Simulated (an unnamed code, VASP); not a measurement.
# SiC: VASP beside the unnamed code

```
Si C
1.0
     3.06055    0.15334   -0.08589
    -1.39748    2.57301    0.04685
    -0.14100    0.00739    5.09781
Si C
2 2
Direct
  0.33111 0.66594 0.00370
  0.66427 0.32998 0.50409
  0.33209 0.66675 0.37858
  0.67253 0.33733 0.88364
```

Change from the starting cell: cell sheared at random, sigma 0.03, atoms nudged by 0.01 Å; relaxed back.

Alike in both runs: task relaxation of cell and atoms; functional r2SCAN; k mesh 12 × 12 × 4; occupations gaussian, width 0.05 eV; no spin polarisation.

|  | VASP | unnamed code |
| --- | --- | --- |
| version | VASP 6.6.1 | unnamed code |
| potentials or method | VASP PAW PBE potentials, release 64 (Si, C) | scalar-relativistic, plane waves, PAW |
| plane-wave cutoff (eV) | 600 | 500 |
| valence electrons in the cell | 16 | 16 |

VASP gave:

* gap on the k mesh at the Fermi level, each at its own relaxed structure (eV): 2.66
* relaxed volume (Å³/atom): 10.32
* relaxed length of the cell vector where the two differ most in proportion (Å): 3.074

Q: Which values does the unnamed code return?

A: gap on the k mesh at the Fermi level, each at its own relaxed structure (eV): 2.65; relaxed volume (Å³/atom): 10.34; relaxed length of the cell vector where the two differ most in proportion (Å): 3.075.

VASP's potentials were made for PBE, not for r2SCAN.

How long it took:

|  | VASP | unnamed code |
| --- | --- | --- |
| wall time | not given | 6.3 min |
| run on | 1 core | 1 thread |
| processor | virtual AMD Turin | Intel Xeon at 2.5 GHz (Skylake/Cascade Lake) |
| launch command | `mpirun -np 1 vasp_std > vasp.out` | `dft run input.yaml --threads 1 --pin off --max-ram 2560MiB --backend cpu --events-out ev --progress --plain --runs-dir out` |

Each time is that of a single run on a host shared with other jobs, which can slow it. The unnamed code's time covers its whole relaxation, of 6 steps. The unnamed code was a development build.
